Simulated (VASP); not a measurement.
# Ta (Im-3m) in VASP: a series of runs, part 2 of 2

VASP 6.6.1. Earlier steps stand in the parts before.

## (3) Single point, RPBE

This run uses another cell than the first one, of 18.66 Å³/atom.

Input file INCAR:

```
SYSTEM = Ta
PREC = Accurate
ENCUT = 500
EDIFF = 1E-6
ISMEAR = -1
SIGMA = 0.15
LREAL = .FALSE.
LASPH = .TRUE.
NELM = 120
ALGO = Normal
ISIF = 2
LWAVE = .FALSE.
LCHARG = .FALSE.
GGA = RP
NBANDS = 12
GGA_COMPAT = .FALSE.
```

Input file KPOINTS:

```
Automatic mesh
0
G
  16 16 16
  0 0 0
```

Input file POSCAR:

```
Ta
1.0
   -1.6710218358      1.6710218358      1.6710218358
    1.6710218358     -1.6710218358      1.6710218358
    1.6710218358      1.6710218358     -1.6710218358
Ta
1
Direct
    0.0000000000      0.0000000000      0.0000000000
```

Potentials or basis: VASP PAW PBE potentials, release 64 (Ta_pv).

Command:

```sh
> cat potpaw_PBE.64/Ta_pv/POTCAR > POTCAR
> mpirun -np 1 vasp_std > vasp.out
```

OUTCAR:

```text
SYSTEM = Ta
   PREC = Accurate
   ENCUT = 500
   EDIFF = 1E-6
   ISMEAR = -1
   LREAL = .FALSE.
   LASPH = .TRUE.
   NELM = 120
   ISIF = 2
   GGA = RP

 ion  position               nearest neighbor table
   1  0.000  0.000  0.000-

  LATTYP: Found a body centered cubic cell.
 ALAT       =     3.3420436716

  Lattice vectors:

 A1 = (  -1.6710218358,   1.6710218358,   1.6710218358)
 A2 = (   1.6710218358,  -1.6710218358,   1.6710218358)
 A3 = (   1.6710218358,   1.6710218358,  -1.6710218358)

Analysis of symmetry for initial positions (statically):
=====================================================================
 Subroutine PRICEL returns:
 Original cell was already a primitive cell.

 Routine SETGRP: Setting up the symmetry group for a
 body centered cubic supercell.

 Subroutine GETGRP returns: Found 48 space group operations
 (whereof 48 operations were pure point group operations)
 out of a pool of 48 trial point group operations.

The static configuration has the point symmetry O_h .

Analysis of symmetry for dynamics (positions and initial velocities):
=====================================================================
 Subroutine PRICEL returns:
 Original cell was already a primitive cell.

 Routine SETGRP: Setting up the symmetry group for a
 body centered cubic supercell.

 Subroutine GETGRP returns: Found 48 space group operations
 (whereof 48 operations were pure point group operations)
 out of a pool of 48 trial point group operations.

The dynamic configuration has the point symmetry O_h .

 Subroutine INISYM returns: Found 48 space group operations
 (whereof 48 operations are pure point group operations),
 and found     1 'primitive' translations

----------------------------------------------------------------------------------------
[... 114 lines left out ...]
  Thomas-Fermi vector in A             =   2.498172
   LORBIT       =      0    0 simple, 1 ext, 2 COOP (PROOUT), +10 PAW based schemes
   GGA     = RP    functional components
   LHFCALC =     F    Hartree Fock is set to
   AEXX    =    0.0000 exact exchange contribution
   IVDW    =     0    specifies the selected vdW correction
   LEPSILON=     F    determine dielectric tensor
   LRPA    =     F    only Hartree local field effects (RPA)
 non-spin polarized calculation
  energy-cutoff  :      500.00
  volume of cell :       18.66
 maximum number of plane-waves:       490
 NGX is ok and might be reduce to    24

 number of electron      10.9999999 magnetization

 Free energy of the ion-electron system (eV)
  ---------------------------------------------------
  ext. energy  EPLUGINS =         0.00000000
  ---------------------------------------------------
  free energy    TOTEN  =       -11.36392374 eV

  energy without entropy =      -11.26507538  energy(sigma->0) =      -11.31449956

 E-fermi :   5.3248     XC(G=0): -12.3827

 val. band max:        5.3227312654   @ k =  -0.3750   0.5000   0.1875
 cond. band min:       5.3279288148   @ k =   0.3750   0.1875   0.0000
 fundamental gap:      0.0051975493
 Fermi energy:         5.3248033982

 k-point     1 :       0.0000    0.0000    0.0000
  band No.  band energies     occupation
      1     -27.9510      2.00000
      2     -27.9510      2.00000
      3     -27.9510      2.00000
      4      -2.4856      2.00000
      5       6.0428      0.01655
      6       6.0428      0.01655
      7       6.0428      0.01655
      8       9.1963      0.00000
      9       9.1963      0.00000
     10      20.0975      0.00000
     11      20.0975      0.00000
     12      20.0975      0.00000
[... 331 lines left out ...]
 k-point    24 :       0.2500    0.1875   -0.0000
  band No.  band energies     occupation
      1     -28.7676      2.00000
      2     -28.2893      2.00000
      3     -28.0403      2.00000
      4       1.6528      2.00000
      5       4.1149      1.99937
      6       4.7099      1.96737
      7       8.5606      0.00000
      8       9.9805      0.00000
      9      11.7577      0.00000
     10      17.6602      0.00000
     11      19.9296      0.00000
     12      20.4025      0.00000

 [... further k-points ...]

------------------------ aborting loop because EDIFF is reached ----------------------------------------

  FORCE on cell =-STRESS in cart. coord.  units (eV):
  Direction    XX          YY          ZZ          XY          YZ          ZX
  --------------------------------------------------------------------------------------
  -------------------------------------------------------------------------------------
  Total        0.0003846      0.0003846      0.0003846     -0.0000000      0.0000000     -0.0000000
  in kB        0.0330147      0.0330147      0.0330147     -0.0000000      0.0000000     -0.0000000
  external PRESSURE =       0.0330147 kB  Pullay stress =       0.0000000 kB

 VOLUME and BASIS-vectors are now :
 -----------------------------------------------------------------------------
  energy-cutoff  :      500.00
  volume of cell :       18.66
      direct lattice vectors                 reciprocal lattice vectors
    -1.671021836  1.671021836  1.671021836     0.000000000  0.299218113  0.299218113
     1.671021836 -1.671021836  1.671021836     0.299218113  0.000000000  0.299218113
     1.671021836  1.671021836 -1.671021836     0.299218113  0.299218113  0.000000000

 POSITION                                       TOTAL-FORCE (eV/Angst)
 -----------------------------------------------------------------------------------
      0.00000      0.00000      0.00000        -0.000000     -0.000000      0.000000
 -----------------------------------------------------------------------------------
    total drift:                               -0.000000      0.000000     -0.000000

  FREE ENERGIE OF THE ION-ELECTRON SYSTEM (eV)
  ---------------------------------------------------
  free  energy   TOTEN  =       -11.3639237442 eV

  energy  without entropy=      -11.2650753798  energy(sigma->0) =      -11.31449956
```

OSZICAR:

```text
N       E                     dE             d eps       ncg     rms          rms(c)
DAV:   1     0.599009463855E+02    0.59901E+02   -0.60092E+03  3488   0.847E+02
DAV:   2    -0.108151742109E+02   -0.70716E+02   -0.69063E+02  3964   0.238E+02
DAV:   3    -0.118190231736E+02   -0.10038E+01   -0.99295E+00  4100   0.267E+01
DAV:   4    -0.118217543408E+02   -0.27312E-02   -0.27309E-02  3956   0.157E+00
DAV:   5    -0.118217650710E+02   -0.10730E-04   -0.10729E-04  4184   0.906E-02    0.124E+01
DAV:   6    -0.114684606705E+02    0.35330E+00   -0.29596E-01  4068   0.593E+00    0.600E+00
DAV:   7    -0.113642053792E+02    0.10426E+00   -0.26984E-01  4032   0.524E+00    0.394E-01
DAV:   8    -0.113639540186E+02    0.25136E-03   -0.89352E-03  3816   0.760E-01    0.165E-01
DAV:   9    -0.113639333825E+02    0.20636E-04   -0.19764E-04  4060   0.153E-01    0.289E-02
DAV:  10    -0.113639233701E+02    0.10012E-04   -0.44328E-06  3916   0.228E-02    0.267E-03
DAV:  11    -0.113639237442E+02   -0.37415E-06   -0.20155E-07  2268   0.494E-03
   1 F= -.11363924E+02 E0= -.11314500E+02  d E =-.988484E-01
```

stdout:

```text
POSCAR found type information on POSCAR Ta
 POSCAR found :  1 types and       1 ions
 scaLAPACK will be used
 -----------------------------------------------------------------------------
|                                                                             |
|                                                                             |
|     You enforced a specific xc type in the INCAR file but a different       |
|     I HOPE YOU KNOW WHAT YOU ARE DOING!                                     |
|                                                                             |
 -----------------------------------------------------------------------------

 LDA part: xc-table for (Slater+PW92), standard interpolation
 POSCAR, INCAR and KPOINTS ok, starting setup
 FFT: planning ... GRIDC
 FFT: planning ... GRID_SOFT
 FFT: planning ... GRID
 WAVECAR not read
 entering main loop
```

Wall time 18 s (1 thread of Intel Xeon 8481C, shared host); peak memory 0.16 GiB.

What came out:

```yaml
Free_energy: -11.3639 eV
Pressure: 0.0 GPa
Band_gap_on_the_k_mesh: zero (an odd number of electrons rules out a gap without spin polarisation)
```

Levels at points of the mesh, in eV from the Fermi level:
```csv
k point,band 2,band 3,band 4,band 5,band 6,band 7,band 8,band 9,band 10,band 11
"(0.00, 0.00, 0.00)",-33.28,-33.28,-7.81,0.72,0.72,0.72,3.87,3.87,14.77,14.77
"(0.50, 0.00, 0.00)",-33.61,-33.28,-4.25,-1.46,1.37,3.73,4.72,7.43,11.16,11.71
"(0.50, 0.50, 0.50)",-34.00,-34.00,-3.62,-3.62,6.53,6.53,6.53,8.29,8.29,8.29
```

Caveat: the PAW data sets were made with another functional, which shifts forces and pressure a little; spin-orbit coupling is left out, which moves the levels of the heavy elements.

## (4) Single point, RPBE

This run uses another cell than the first one, of 18.13 Å³/atom.

INCAR: that of step 3 with these lines changed.

```diff
@@ -4,4 +4,4 @@
 EDIFF = 1E-6
-ISMEAR = -1
-SIGMA = 0.15
+ISMEAR = 0
+SIGMA = 0.1
 LREAL = .FALSE.
```

Input file KPOINTS:

```
Automatic mesh
0
G
  8 8 8
  0 0 0
```

Input file POSCAR:

```
Ta
1.0
   -1.6549278100      1.6549278100      1.6549278100
    1.6549278100     -1.6549278100      1.6549278100
    1.6549278100      1.6549278100     -1.6549278100
Ta
1
Direct
    0.0000000000      0.0000000000      0.0000000000
```

Command:

```sh
> cat potpaw_PBE.64/Ta_pv/POTCAR > POTCAR
> mpirun -np 1 vasp_std > vasp.out
```

Run time: 4.8 s. Hardware: 1 thread of Intel Xeon (Emerald Rapids), shared host; peak memory 0.14 GiB.

The run converged. Its results:

| Property | Result |
| --- | --- |
| Free energy | -11.3288 eV |
| Pressure | 3.1 GPa |
| Band gap on the k mesh | zero (an odd number of electrons rules out a gap without spin polarisation) |

Levels at points of the mesh, in eV from the Fermi level:
| k point | band 2 | band 3 | band 4 | band 5 | band 6 | band 7 | band 8 | band 9 |
| --- | --- | --- | --- | --- | --- | --- | --- | --- |
| (0.00, 0.00, 0.00) | -33.13 | -33.13 | -7.92 | 0.74 | 0.74 | 0.74 | 3.99 | 3.99 |
| (0.50, 0.00, 0.00) | -33.50 | -33.13 | -4.37 | -1.53 | 1.49 | 3.87 | 4.89 | 7.73 |
| (0.50, 0.50, 0.50) | -33.92 | -33.92 | -3.78 | -3.78 | 6.78 | 6.78 | 6.78 | 8.55 |

Caveat: the cell stands under pressure; the PAW data sets were made with another functional, which shifts forces and pressure a little; spin-orbit coupling is left out, which moves the levels of the heavy elements.

## (5) Summary

| cell | k mesh | smearing | gap on the mesh (eV) | pressure (GPa) |
| --- | --- | --- | --- | --- |
| a = 2.890 Å, angles 109.5°, 1 atom | 14 × 14 × 14 | gaussian 0.1 eV | none | 0.0 |
| a = 2.894 Å, angles 109.5°, 1 atom | 16 × 16 × 16 | fermi-dirac 0.15 eV | none | 0.0 |
| a = 2.866 Å, angles 109.5°, 1 atom | 8 × 8 × 8 | gaussian 0.1 eV | none | 3.1 |

Alike in all rows: task single point; level RPBE; potentials or basis VASP PAW PBE potentials, release 64 (Ta_pv); no spin polarisation; cutoff (eV) 500.

Caveats: the PAW data sets were made with another functional, which shifts forces and pressure a little; spin-orbit coupling is left out, which moves the levels of the heavy elements; the cell stands under pressure (at least some runs).

Absolute energies hang on the potentials; compare differences alone.

The gap in the log of VASP goes by the Fermi energy; the results here count the filled bands.